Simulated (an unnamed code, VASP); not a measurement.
## Two plane-wave programs on SiC

File INCAR:

```
  PREC = Accurate
  ENCUT = 600
  EDIFF = 1E-6
  ISMEAR = -1
  SIGMA = 0.02
  LREAL = F
  LASPH = T
  NELM = 120
  ALGO = Normal
  ISIF = 2
  LWAVE = F
  LCHARG = T
  GGA = PE
  LELF = T
  LVHAR = T
  NBANDS = 26
  GGA_COMPAT = F
```

Contents of KPOINTS:

```
regular mesh
0
Gamma
  12 12 4
```

Contents of POSCAR:

```
SiC
1.0
    3.0756941497      0.0000000000      0.0000000000
   -1.5378470748      2.6636292679      0.0000000000
    0.0000000000      0.0000000000     10.0706464800
Si C
4 4
Direct
    0.0000000000      0.0000000000      0.1878943800
    0.0000000000      0.0000000000      0.6878943800
    0.3333333333      0.6666666667      0.4378419800
    0.6666666667      0.3333333333      0.9378419800
    0.0000000000      0.0000000000      0.0004600500
    0.0000000000      0.0000000000      0.5004600500
    0.3333333333      0.6666666667      0.2498025900
    0.6666666667      0.3333333333      0.7498025900
```

Contents of input.yaml:

```yaml
crystal:
  lattice:
    - [3.0756941497, 0.0, 0.0]
    - [-1.5378470748, 2.6636292679, 0.0]
    - [0.0, 0.0, 10.07064648]
  atoms:
    - { symbol: Si, position: [0.0, 0.0, 0.18789438] }
    - { symbol: Si, position: [0.0, 0.0, 0.68789438] }
    - { symbol: Si, position: [0.3333333333, 0.6666666667, 0.43784198] }
    - { symbol: Si, position: [0.6666666667, 0.3333333333, 0.93784198] }
    - { symbol: C, position: [0.0, 0.0, 0.00046005] }
    - { symbol: C, position: [0.0, 0.0, 0.50046005] }
    - { symbol: C, position: [0.3333333333, 0.6666666667, 0.24980259] }
    - { symbol: C, position: [0.6666666667, 0.3333333333, 0.74980259] }
kpoints:
  mp_grid: { grid: [12, 12, 4] }
  band_path:
    path:
      - [[0.0, 0.0, 0.0], [0.5000000000028, 7.060351801736e-12, 0.0], [0.3333333333352, 0.3333333333385, 0.0], [0.0, 0.0, 0.0], [0.0, 0.0, 0.5], [0.5000000000028, 7.060351801736e-12, 0.5], [0.3333333333352, 0.3333333333385, 0.5], [0.0, 0.0, 0.5]]
      - [[0.5000000000028, 7.060351801736e-12, 0.5], [0.5000000000028, 7.060351801736e-12, 0.0]]
      - [[0.3333333333352, 0.3333333333385, 0.5], [0.3333333333352, 0.3333333333385, 0.0]]
    npoints: 10
hamiltonian:
  xc: pbe
scf:
  occupations: { method: fermi_dirac, width: 0.02 }
  n_extra_bands: 6
output:
  forces: true
  stress: true
  eigenvalues: true
  write_density: true
  write_potential: true
  elf: true
  volumetric_format: npy
```

Alike in both runs: functional PBE; k mesh 12 × 12 × 4; occupations fermi-dirac, width 0.02 eV; no spin polarisation.

|  | VASP | unnamed code |
| --- | --- | --- |
| version | VASP 6.6.1 | unnamed code |
| potentials or method | VASP PAW PBE potentials, release 64 (Si, C) | unnamed-code PAW |
| plane-wave cutoff (eV) | 600 | 420 |
| valence electrons in the cell | 32 | 32 |
| task | single point | band structure |

|  | VASP | unnamed code | unnamed code less VASP |
| --- | --- | --- | --- |
| gap on the k mesh at the Fermi level (eV) | 2.23 | 2.23 | +0.001 |
| least direct gap on the mesh (eV) | 3.35 | 3.35 | +0.002 |
| pressure (GPa) | 3.7 | 3.9 | +0.20 |
| traceless stress, the component that is largest in VASP (GPa) | -0.09 | -0.09 | -0.004 |

How long it took:

- unnamed code: 7 s of wall time on 2 threads of an AMD EPYC 7R13 (Zen 3), started by `dft run input.yaml --threads 2 --pin off --max-ram 20275MiB --backend cpu --events-out ev --progress --plain --runs-dir out`.

Each run was timed once on a shared host, so it is rough. A run may also have computed things that aren't shown. The unnamed code was a development build. These times show the scale of the cost.
